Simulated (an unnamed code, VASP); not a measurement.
## Two plane-wave programs on C

```
C
1.0
     2.37580    0.00000    0.00000
    -1.18790    2.05750    0.00000
     0.00000    0.00000   12.49670
C
12
Direct
  0.00000 0.00000 0.18686
  0.00000 0.00000 0.68686
  0.00000 0.00000 0.31314
  0.00000 0.00000 0.81314
  0.33333 0.66667 0.52077
  0.66667 0.33333 0.02077
  0.33333 0.66667 0.97923
  0.66667 0.33333 0.47923
  0.33333 0.66667 0.64506
  0.66667 0.33333 0.14506
  0.33333 0.66667 0.85494
  0.66667 0.33333 0.35494
```

Alike in both runs: task single point; functional LDA; k mesh 12 × 12 × 2; occupations gaussian, width 0.05 eV; no spin polarisation.

|  | VASP | unnamed code |
| --- | --- | --- |
| version | VASP 6.6.1 | unnamed code |
| potentials or method | VASP PAW LDA potentials, release 64 (C), cutoff 520 eV | scalar-relativistic, plane waves, PAW |
| valence electrons in the cell | 48 | 48 |

```csv
,VASP,unnamed code,unnamed code less VASP
gap on the k mesh at the Fermi level (eV),3.98,3.98,0.000
least direct gap on the mesh (eV),3.98,3.98,0.000
rms of the force components (eV/Å),0.236,0.221,-0.0147
```

LDA's correlation is that of Perdew and Zunger in VASP and of Perdew and Wang (1992) in the unnamed code. Atom by atom the forces differ by 0.015 eV/Å (rms over components).

Run times:

|  | VASP | unnamed code |
| --- | --- | --- |
| wall time | not given | 5.8 s |
| run on | 1 core | 2 threads |
| processor | Intel Xeon Platinum 8488C (Sapphire Rapids) | Arm Neoverse N1 |
| launch command | `mpirun -np 1 vasp_std > vasp.out` | `dft run input.yaml --threads 2 --pin off --max-ram 4096MiB --backend cpu --events-out ev --progress --plain --runs-dir out` |

Each time is that of a single run on a host shared with other jobs, which can slow it. A time includes anything else that the run computed. The unnamed code was a development build.
